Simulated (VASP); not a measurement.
A run of VASP 6.6.1:

The input POSCAR:

```
SiRu
1.0
    2.9354367128      0.0000000000      0.0000000000
    0.0000000000      2.9354367128      0.0000000000
    0.0000000000      0.0000000000      2.9354367128
Ru Si
1 1
Direct
    0.0000000000      0.0000000000      0.0000000000
    0.5000000000      0.5000000000      0.5000000000
```

File INCAR.step1:

```
SYSTEM = SiRu
ALGO = Normal ; EDIFF = 1E-5
ENCUT = 550 ; GGA = PE
GGA_COMPAT = .FALSE. ; ISMEAR = -1
LASPH = .TRUE. ; LCHARG = .FALSE.
LREAL = .FALSE. ; LWAVE = .TRUE.
NBANDS = 16 ; NELM = 120
PREC = Accurate ; SIGMA = 0.05
```

INCAR.step2

```
SYSTEM = SiRu
ALGO = Normal ; EDIFF = 1E-6
ENCUT = 550 ; GGA_COMPAT = .FALSE.
ISIF = 2 ; ISMEAR = -1
ISTART = 1 ; LASPH = .TRUE.
LCHARG = .FALSE. ; LMIXTAU = .TRUE.
LREAL = .FALSE. ; LWAVE = .FALSE.
METAGGA = R2SCAN ; NBANDS = 16
NELM = 120 ; PREC = Accurate
SIGMA = 0.05
```

Contents of KPOINTS:

```
k-points
0
G
  9 9 9
  0 0 0
```

Potentials or basis: VASP PAW PBE potentials, release 64 (Ru_pv, Si).

Run with:

```sh
$ cat potpaw_PBE.64/Ru_pv/POTCAR potpaw_PBE.64/Si/POTCAR > POTCAR
$ cp INCAR.step1 INCAR
$ mpirun -np 1 vasp_std > vasp.out
$ cp INCAR.step2 INCAR
$ mpirun -np 1 vasp_std > vasp.out
```

Hardware: 1 thread of AMD EPYC 7R43 64-Core Processor (Zen 3), with other jobs on the host.

Task: Estimate the wall time of this run.

Result: It took 70 s on 1 thread of AMD EPYC 7R43 64-Core Processor (Zen 3), with other jobs on the host, peak memory 0.11 GiB. Counts: k points 35.
